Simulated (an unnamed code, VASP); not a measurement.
# Ga in VASP and in the unnamed code

```
CELL_PARAMETERS angstrom
2.30328 -3.88597 0.00000
2.30328 3.88597 0.00000
0.00000 0.00000 4.59532
ATOMIC_POSITIONS crystal
Ga 0.84436 0.15564 0.08594
Ga 0.65564 0.34436 0.58594
Ga 0.15564 0.84436 0.91406
Ga 0.34436 0.65564 0.41406
```

Alike in both runs: task single point; functional LDA; k mesh 11 × 11 × 10; occupations fermi-dirac, width 0.1 eV; no spin polarisation.

|  | VASP | unnamed code |
| --- | --- | --- |
| version | VASP 6.6.1 | unnamed code |
| potentials or method | VASP PAW LDA potentials, release 64 (Ga_d) | plane waves (420 eV) with PAW, scalar-relativistic |
| plane-wave cutoff (eV) | 520 | 420 |
| valence electrons in the cell | 52 | 52 |

|  | VASP | unnamed code | unnamed code less VASP |
| --- | --- | --- | --- |
| pressure (GPa) | -5.5 | -5.6 | -0.10 |
| traceless stress, the component that is largest in VASP (GPa) | -0.13 | -0.15 | -0.019 |

The unnamed code warns that its potentials were made for another functional, while VASP's fit it. LDA's correlation is that of Perdew and Zunger in VASP and of Perdew and Wang (1992) in the unnamed code.
